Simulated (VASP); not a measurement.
Wanted: the native input for a VASP 6.6.1 run.

```
Task                   : single point
Functional             : PBEsol
Potentials or basis    : VASP PAW PBE potentials, release 64 (Zn, Se)
Cutoff                 : 520 eV
k mesh                 : 10 × 10 × 10
Occupations            : gaussian, width 0.05 eV
Spin                   : no spin polarisation
Dipole correction      : no
Further INCAR settings : ALGO = Normal; EDIFF = 1e-07; NBANDS = 16
```

The structure of ZnSe lies in POSCAR:

```
ZnSe
1.0
    0.0000000000      2.8338000000      2.8338000000
    2.8338000000      0.0000000000      2.8338000000
    2.8338000000      2.8338000000      0.0000000000
Zn Se
1 1
Direct
    0.0000000000      0.0000000000      0.0000000000
    0.2323558473      0.2676441527      0.2676441527
```

The input as run:

INCAR

```
PREC = Accurate
ENCUT = 520
EDIFF = 1E-7
ISMEAR = 0
SIGMA = 0.05
LREAL = False
LASPH = True
NELM = 60
ALGO = Normal
ISIF = 2
LWAVE = False
LCHARG = True
GGA = PS
LELF = True
LVHAR = True
NBANDS = 16
```

KPOINTS

```
Automatic mesh
0
Gamma
  10 10 10
```

Potentials or basis: VASP PAW PBE potentials, release 64 (Zn, Se).

Command:

```console
$ cat potpaw_PBE.64/Zn/POTCAR potpaw_PBE.64/Se/POTCAR > POTCAR
$ mpirun -np 1 vasp_std > vasp.out
```

It gave:

* Pressure: -0.6 GPa
* Largest force: 0.545 eV/Å
* Band gap on the k mesh: 1.08 eV, direct

Caveat: the PAW data sets were made with another functional, which shifts forces and pressure a little.

It took 120 s on 1 thread of Intel(R) Xeon(R) Platinum 8488C (Sapphire Rapids) (shared host), peak memory 0.26 GiB.
